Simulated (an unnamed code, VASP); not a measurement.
Two plane-wave programs on Sn3SeS2

```xyz
6
Lattice="4.1869 0.0000 0.0000 -2.0934 3.6259 0.0000 0.0000 0.0000 10.2482" Properties=species:S:1:pos:R:3 pbc="T T T"
Sn    2.0934    1.2086    8.4475
Sn    0.0000    0.0000    5.1241
Sn    0.0000    2.4173    1.8007
Se    0.0000    0.0000    0.0000
S     0.0000    2.4173    6.7866
S     2.0934    1.2086    3.4616
```

Alike in both runs: functional PBE; k mesh 12 × 12 × 4; no spin polarisation.

The unnamed code relaxed the structure, and its values are those at the end. VASP's run is a single point on that final structure, the one shown.

|  | VASP | unnamed code |
| --- | --- | --- |
| version | VASP 6.6.1 | unnamed code |
| potentials or method | VASP PAW PBE potentials, release 64 (Sn_d, Se, S) | scalar-relativistic, plane waves, PAW |
| plane-wave cutoff (eV) | 500 | 420 |
| occupations | gaussian, width 0.01 eV | fixed |
| valence electrons in the cell | 60 | 70 |

```tsv
	VASP	unnamed code	unnamed code less VASP
gap on the k mesh at the Fermi level (eV)	0.42	0.42	0.000
least direct gap on the mesh (eV)	0.50	0.50	0.000
pressure (GPa)	0.0	0.0	+0.03
```

VASP's potentials hold 60 valence electrons a cell and the unnamed code's 70, so a difference there can come from the potentials and not from the codes.

Time and hardware:

|  | unnamed code | VASP |
| --- | --- | --- |
| wall time | 19 s | not given |
| run on | 4 threads | 1 core |
| processor | Arm Neoverse V1 | virtual AMD Turin |
| launch command | `dft run input.yaml --threads 4 --pin off --max-ram 8192MiB --backend cpu --events-out ev --progress --plain --runs-dir out` | `mpirun -np 1 vasp_std > vasp.out` |

Each time is that of a single run on a shared host, so it is rough. The unnamed code's time covers its whole relaxation, of 2 steps. The unnamed code was a development build.
